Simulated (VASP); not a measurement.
# WS2 (R3m) in VASP: notebook, part 2 of 2

VASP 6.6.1. Earlier steps stand in the parts before.

**4. Relaxation of cell and atoms, PBEsol, target pressure 18 GPa, at which the enthalpy is minimised**

This run uses another cell than the first one, of 15.92 Å³/atom.

The input, INCAR:

```
PREC = Accurate
ENCUT = 600
EDIFF = 1E-7
ISMEAR = 0
SIGMA = 0.01
LREAL = F
LASPH = T
NELM = 100
ALGO = Normal
ISIF = 3
LWAVE = F
LCHARG = F
GGA = PS
IBRION = 2
NSW = 80
EDIFFG = -0.001
PSTRESS = 180.0
```

The input, KPOINTS:

```
regular mesh
0
Gamma
  12 12 12
```

The input, POSCAR:

```
WS2
1.0
    1.5513658972      0.8956815183      5.7277121744
   -1.5513658972      0.8956815183      5.7277121744
    0.0000000000     -1.7913630367      5.7277121744
W S
1 2
Direct
   -0.0006167413     -0.0006167413     -0.0006167413
    0.7573121020      0.7573121020      0.7573121020
    0.5746046394      0.5746046394      0.5746046394
```

Potentials or basis: VASP PAW PBE potentials, release 64 (W_sv, S).

Started as:

```bash
$ cat potpaw_PBE.64/W_sv/POTCAR potpaw_PBE.64/S/POTCAR > POTCAR
$ mpirun -np 1 vasp_std > vasp.out
```

OUTCAR:

```text
PREC = Accurate
   ENCUT = 600
   EDIFF = 1E-7
   ISMEAR = 0
   LREAL = F
   LASPH = T
   NELM = 100
   ISIF = 3
   GGA = PS
   IBRION = 2
   NSW = 80
   EDIFFG = -0.001
   PSTRESS = 180.0

 ion  position               nearest neighbor table
   1  0.999  0.999  0.999-   2 2.38   2 2.38   2 2.38   3 2.38   3 2.38   3 2.38
   2  0.757  0.757  0.757-   1 2.38   1 2.38   1 2.38
   3  0.575  0.575  0.575-   1 2.38   1 2.38   1 2.38

  LATTYP: Found a trigonal (rhomboedric) cell.
 ALAT       =     6.0013055481
 COS(alpha) =     0.8663506045

  Lattice vectors:

 A1 = (   1.5513658972,   0.8956815183,   5.7277121744)
 A2 = (  -1.5513658972,   0.8956815183,   5.7277121744)
 A3 = (   0.0000000000,  -1.7913630367,   5.7277121744)

Analysis of symmetry for initial positions (statically):
=====================================================================
 Subroutine PRICEL returns:
 Original cell was already a primitive cell.

 Routine SETGRP: Setting up the symmetry group for a
 trigonal (rhombohedral) supercell.

 Subroutine GETGRP returns: Found  6 space group operations
 (whereof  6 operations were pure point group operations)
 out of a pool of 12 trial point group operations.

The static configuration has the point symmetry C_3v.

Analysis of symmetry for dynamics (positions and initial velocities):
=====================================================================
 Subroutine PRICEL returns:
 Original cell was already a primitive cell.

 Routine SETGRP: Setting up the symmetry group for a
 trigonal (rhombohedral) supercell.

 Subroutine GETGRP returns: Found  6 space group operations
 (whereof  6 operations were pure point group operations)
 out of a pool of 12 trial point group operations.

The dynamic configuration has the point symmetry C_3v.

 Subroutine INISYM returns: Found  6 space group operations
 (whereof  6 operations are pure point group operations),
 and found     1 'primitive' translations

----------------------------------------------------------------------------------------

                                     Primitive cell

  volume of cell :      47.7530

  direct lattice vectors                    reciprocal lattice vectors
     1.551365897  0.895681518  5.727712174     0.322296630  0.186078046  0.058196593
    -1.551365897  0.895681518  5.727712174    -0.322296630  0.186078046  0.058196593
     0.000000000 -1.791363037  5.727712174     0.000000000 -0.372156092  0.058196593

  length of vectors
     6.001305548  6.001305548  6.001305548     0.376678908  0.376678908  0.376678908

  position of ions in fractional coordinates (direct lattice)
     0.999383259  0.999383259  0.999383259
     0.757312102  0.757312102  0.757312102
     0.574604639  0.574604639  0.574604639

  ion indices of the primitive-cell ions
   primitive index   ion index
                 1           1
                 2           2
                 3           3

----------------------------------------------------------------------------------------

 KPOINTS: regular mesh

Automatic generation of k-mesh.
 Grid dimensions read from file:
 generate k-points for:   12   12   12

 Generating k-lattice:

  Cartesian coordinates                     Fractional coordinates (reciprocal lattice)
     0.026858052  0.015506504  0.004849716     0.083333333  0.000000000 -0.000000000
    -0.026858052  0.015506504  0.004849716     0.000000000  0.083333333 -0.000000000
     0.000000000 -0.031013008  0.004849716     0.000000000  0.000000000  0.083333333

  Length of vectors
     0.031389909  0.031389909  0.031389909

  Shift w.r.t. Gamma in fractional coordinates (k-lattice)
     0.000000000  0.000000000  0.000000000

 Subroutine IBZKPT returns following result:
 ===========================================

 Found    189 irreducible k-points:

 Following reciprocal coordinates:
            Coordinates               Weight
  0.000000  0.000000  0.000000      1.000000
  0.083333  0.000000 -0.000000      6.000000
  0.166667  0.000000 -0.000000      6.000000
  0.250000  0.000000 -0.000000      6.000000
  0.333333  0.000000 -0.000000      6.000000
  0.416667  0.000000 -0.000000      6.000000
[... 16 lines left out ...]
  0.500000  0.166667 -0.000000     12.000000
 -0.416667  0.166667  0.000000     12.000000
 [... further k-points ...]
   k-points           NKPTS =    189   k-points in BZ     NKDIM =    189   number of bands    NBANDS=     17
   number of dos      NEDOS =    301   number of ions     NIONS =      3
   total plane-waves  NPLWV = 110592
   dimension x,y,z NGX =    48 NGY =   48 NGZ =   48
   dimension x,y,z NGXF=    96 NGYF=   96 NGZF=   96
   ions per type =               1   2
   NGX,Y,Z   is equivalent  to a cutoff of  13.30, 13.30, 13.30 a.u.
   NGXF,Y,Z  is equivalent  to a cutoff of  26.59, 26.59, 26.59 a.u.
 SYSTEM =  unknown system
   PREC   = accura    normal or accurate (medium, high low for compatibility)
   ISTART =      0    job   : 0-new  1-cont  2-samecut
   ICHARG =      2    charge: 1-file 2-atom 10-const
   ISPIN  =      1    spin polarized calculation?
   LNONCOLLINEAR =      F non collinear calculations
   LSORBIT =      F    spin-orbit coupling
   LASPH  =      T    aspherical Exc in radial PAW
   ENCUT  =  600.0 eV  44.10 Ry    6.64 a.u.  11.99 11.99 11.99*2*pi/ulx,y,z
   NELM   =    100;   NELMIN=  2; NELMDL= -5     # of ELM steps
   EDIFF  = 0.1E-06   stopping-criterion for ELM
   LREAL  =      F    real-space projection
   EDIFFG = -.1E-02   stopping-criterion for IOM
   NSW    =     80    number of steps for IOM
   IBRION =      2    ionic relax: 0-MD 1-quasi-New 2-CG
   NFREE  =      1    steps in history (QN), initial steepest desc. (CG)
   ISIF   =      3    stress and relaxation
   ISYM   =      2    0-nonsym 1-usesym 2-fastsym
   POTIM  = 0.5000    time-step for ionic-motion
   TEBEG  =    0.0;   TEEND  =   0.0 temperature during run
   PSTRESS=  180.0 pullay stress
   NELECT =      26.0000    total number of electrons
   NUPDOWN=      -1.0000    fix difference up-down
   EMIN   =  10.00;   EMAX   =-10.00  energy-range for DOS
   EFERMI =   0.00;   METHOD = LEGACY
   ISMEAR =     0;   SIGMA  =   0.01  broadening in eV -4-tet -1-fermi 0-gaus
   EFERMI_NEDOS =   21; number of points for ismear=-14 and -15
   IALGO  =     38    algorithm
   IMIX   =      4    mixing-type and parameters
     AMIX     =   0.40;   BMIX     =  1.00
     AMIX_MAG =   1.60;   BMIX_MAG =  1.00
  volume/ion in A,a.u.               =      15.92       107.42
  Fermi-wavevector in a.u.,A,eV,Ry     =   1.336798  2.526182 24.314011  1.787029
  Thomas-Fermi vector in A             =   2.465397
   LORBIT       =      0    0 simple, 1 ext, 2 COOP (PROOUT), +10 PAW based schemes
   GGA     = PS    functional components
   LHFCALC =     F    Hartree Fock is set to
   AEXX    =    0.0000 exact exchange contribution
   IVDW    =     0    specifies the selected vdW correction
   LEPSILON=     F    determine dielectric tensor
   LRPA    =     F    only Hartree local field effects (RPA)
 conjugate gradient relaxation of ions
 non-spin polarized calculation
 Gauss-broadening in eV      SIGMA  =   0.01
  energy-cutoff  :      600.00
  volume of cell :       47.75
 maximum number of plane-waves:      1616
   NGX = 23   NGY = 23   NGZ = 23

--------------------------------------- Ionic step        1  -------------------------------------------

 number of electron      26.0000000 magnetization

 Free energy of the ion-electron system (eV)
  ---------------------------------------------------
  ext. energy  EPLUGINS =         0.00000000
  ---------------------------------------------------
  free energy    TOTEN  =       -25.16380322 eV

  energy without entropy =      -25.16380322  energy(sigma->0) =      -25.16380322

 E-fermi :   9.3499     XC(G=0): -11.8057

 val. band max:        9.1326822438   @ k =   0.5000   0.5000   0.5000
 cond. band min:       9.7300536337   @ k =  -0.1667   0.1667   0.0000
 fundamental gap:      0.5973713899
 Fermi energy:         9.3499485540

 k-point     1 :       0.0000    0.0000    0.0000
  band No.  band energies     occupation
      1     -65.6645      2.00000
      2     -29.9911      2.00000
      3     -29.7418      2.00000
      4     -29.7418      2.00000
      5      -7.2910      2.00000
      6      -4.7907      2.00000
[... 583 lines left out ...]
  energy  without entropy=      -25.0077517882  energy(sigma->0) =      -25.00775179

  enthalpy is  TOTEN    =       -19.8736002337 eV   P V=        5.1341515544

[... ionic steps 4 to 16 ...]

--------------------------------------- Ionic step       17  -------------------------------------------

 number of electron      26.0000000 magnetization

------------------------ aborting loop because EDIFF is reached ----------------------------------------
[... 73 lines left out ...]
--------------------------------------- Ionic step       19  -------------------------------------------

 number of electron      26.0000000 magnetization

 Free energy of the ion-electron system (eV)
  ---------------------------------------------------
  ext. energy  EPLUGINS =         0.00000000
  ---------------------------------------------------
  free energy    TOTEN  =       -24.87901471 eV

  energy without entropy =      -24.87901471  energy(sigma->0) =      -24.87901471

 E-fermi :  10.7168     XC(G=0): -12.3007

 val. band max:       10.6110328767   @ k =   0.5000   0.5000   0.5000
 cond. band min:      10.8635029692   @ k =  -0.1667   0.1667   0.0000
 fundamental gap:      0.2524700925
 Fermi energy:        10.7168386907

 k-point     1 :       0.0000    0.0000    0.0000
  band No.  band energies     occupation
      1     -64.3650      2.00000
      2     -28.7565      2.00000
      3     -28.4299      2.00000
      4     -28.4299      2.00000
      5      -6.6542      2.00000
      6      -3.5922      2.00000
[... 505 lines left out ...]
  energy  without entropy=      -24.8790147140  energy(sigma->0) =      -24.87901471

  enthalpy is  TOTEN    =       -19.9398720701 eV   P V=        4.9391426439

 reached required accuracy - stopping structural energy minimisation
```

CONTCAR:

```text
WS2
   1.00000000000000
     1.5232461246713784    0.8794465599913220    5.4696414667646547
    -1.5232461246713784    0.8794465599913220    5.4696414667646547
     0.0000000000000000   -1.7588931201592632    5.4696414667770670
  W               S
     1     2
Direct
     0.9994660062528105    0.9994660062528105    0.9994660062528092
     0.7617952917471661    0.7617952917471661    0.7617952917471505
     0.5700387021000242    0.5700387021000242    0.5700387021000407

  0.00000000E+00  0.00000000E+00  0.00000000E+00
  0.00000000E+00  0.00000000E+00  0.00000000E+00
  0.00000000E+00  0.00000000E+00  0.00000000E+00
```

It took 33 min on 1 thread of Intel Xeon 6975P-C (Granite Rapids), shared host; peak memory 0.49 GiB.

What came out:

| Quantity | Value |
| --- | --- |
| Free energy | -24.8790 eV |
| Relaxed volume | 14.65 Å³/atom |
| Relaxed cell | a = 5.745 Å, b = 5.745 Å, c = 5.745 Å, α = 30.75°, β = 30.75°, γ = 30.75° |
| Space group after relaxing (to 0.1 Å) | R3m (No. 160) |
| Energy change on relaxing (the run minimises the enthalpy) | +94.9 meV/atom |
| Ionic steps | 19 |
| Pressure after relaxing | 18.0 GPa |
| Band gap on the k mesh | 0.25 eV (least direct gap 1.62 eV) |

Step by step:
| step | energy change (eV) | largest force (eV/Å) | pressure (GPa) | volume (Å³) |
| --- | --- | --- | --- | --- |
| 1 | 0.0000 | 0.0161 | 7.23 | 47.75 |
| 2 | 1.2176 | 3.5481 | 54.48 | 40.73 |
| 3 | 0.1561 | 0.8488 | 17.53 | 45.70 |
| 4 | 0.1647 | 0.8831 | 17.97 | 45.62 |
| 5 | 0.2254 | 0.3016 | 18.05 | 44.71 |
| 6 | 0.2579 | 0.1012 | 18.15 | 44.40 |
| 7 | 0.2722 | 0.0283 | 17.90 | 44.10 |
| 8 | 0.2863 | 0.0737 | 17.85 | 43.95 |
| 9 | 0.2874 | 0.0777 | 17.85 | 43.94 |
| 10 | 0.2972 | 0.1121 | 18.74 | 43.86 |
| 11 | 0.2906 | 0.0110 | 18.16 | 43.91 |
| 12 | 0.2827 | 0.0300 | 17.86 | 43.98 |
| 13 | 0.2863 | 0.0180 | 18.00 | 43.95 |
| 14 | 0.2849 | 0.0106 | 18.00 | 43.96 |
| 15 | 0.2853 | 0.0050 | 17.99 | 43.96 |
| 16 | 0.2854 | 0.0022 | 18.03 | 43.96 |
| 17 | 0.2854 | 0.0031 | 18.04 | 43.96 |
| 18 | 0.2845 | 0.0015 | 18.00 | 43.97 |
| 19 | 0.2848 | 0.0002 | 18.01 | 43.96 |

Final structure:
```yaml
crystal:
  lattice:
    - [1.52325, 0.87945, 5.46964]
    - [-1.52325, 0.87945, 5.46964]
    - [0.00000, -1.75889, 5.46964]
  atoms:
    - { symbol: W, position: [0.99947, 0.99947, 0.99947] }
    - { symbol: S, position: [0.76180, 0.76180, 0.76180] }
    - { symbol: S, position: [0.57004, 0.57004, 0.57004] }
```

Levels at points of the mesh, in eV from the valence-band top:
```tsv
k point	band 9	band 10	band 11	band 12	band 13	band 14	band 15	band 16	band 17
(0.00, 0.00, 0.00)	-4.07	-2.83	-2.83	-2.35	-0.84	1.61	1.61	2.35	2.35
(0.50, 0.00, 0.00)	-6.23	-5.04	-3.12	-2.53	-1.96	2.09	2.30	2.85	3.55
(0.50, 0.50, 0.00)	-5.91	-4.65	-4.31	-2.87	-2.24	2.15	2.27	3.09	4.59
(0.50, 0.50, 0.50)	-4.15	-4.15	-2.65	-2.65	0.00	1.62	1.62	2.14	2.14
```

Caveat: the cell is relaxed towards a set pressure, so the run minimises the enthalpy, not the energy; the PAW data sets were made with another functional, which shifts forces and pressure a little; spin-orbit coupling is left out, which moves the levels of the heavy elements.

**5. Summary**

| task | cell | k mesh | cutoff (eV) | smearing | gap on the mesh (eV) | pressure (GPa) | largest force (eV/Å) |
| --- | --- | --- | --- | --- | --- | --- | --- |
| single point | a = 6.427 Å, angles 28.4°, 3 atoms, atomic positions A | 12 × 12 × 12 | 520 | gaussian 0.02 eV | 0.99 | -0.5 | 0.60 |
| single point | a = 3.148, b = 5.452, c = 6.625 Å, angles 97.9, 103.7, 90.0°, 6 atoms, atomic positions B | 10 × 6 × 10 | 520 | gaussian 0.05 eV | 1.18 | 0.1 | 0.02 |
| relaxation of cell and atoms | relaxed to 18 GPa from a = 6.001 Å, angles 30.0°, 3 atoms, atomic positions C | 12 × 12 × 12 | 600 | gaussian 0.01 eV | 0.25 | 18.0 | - |

Alike in all rows: level PBEsol; potentials or basis VASP PAW PBE potentials, release 64 (W_sv, S); no spin polarisation.

Caveats: the PAW data sets were made with another functional, which shifts forces and pressure a little; spin-orbit coupling is left out, which moves the levels of the heavy elements; this functional lacks dispersion, which binds the layers, so the pressure and a relaxed spacing across them are unreliable (at least some runs); the cell is relaxed towards a set pressure, so the run minimises the enthalpy, not the energy (at least some runs).

Absolute energies hang on the potentials; compare differences alone.
